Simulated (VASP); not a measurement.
The system is Cr.

```
Cr
1.0
     2.71400    0.00000    0.00000
    -1.35700    2.35039    0.00000
     0.00000    0.00000    4.41000
Cr
2
Direct
  0.33333 0.66667 0.25000
  0.66667 0.33333 0.75000
```

This isn't the form of Cr at room conditions, which is bcc.

Base run:

* Program: VASP 6.6.1
* Functional: LDA
* Potentials or basis: VASP PAW LDA potentials, release 64 (Cr_pv)
* Cutoff: 520 eV
* k mesh: 12 × 12 × 7
* Occupations: fermi-dirac, width 0.03 eV
* Spin: collinear spin, ferromagnetic start
* Starting moments: [3.0, 3.0] μB

Its results: pressure -38.5 GPa; site moments Cr +0.46 μB.

Problem. The run is repeated on the same cell with these changes: moments at the start from [3.0, 3.0] to [0.28, 0.28]; fixed moment from none to 0.56 μB. What comes out?

Solution. Pressure -38.9 GPa; site moments Cr +0.26 μB.

Caveats: the stress differs along the axes, from -41 to -34 GPa (at least some runs); an empty level that is flat over the whole mesh can mark a ghost state of the potentials, or a narrow d or f band (at least some runs); the stress differs along the axes, from -42 to -34 GPa (at least some runs); the total moment is fixed, so each spin has its own Fermi level and the state may be an excited one (at least some runs).

Timing: of two timed runs behind this (LDA single point; inputs of 2 atoms), the shorter needed 77 s of wall time and the longer 1.7 min, on one MPI rank of Intel Xeon Platinum 8175M (Skylake/Cascade Lake). Launch command: `mpirun -np 1 vasp_std > vasp.out`. The machines were shared with other jobs.
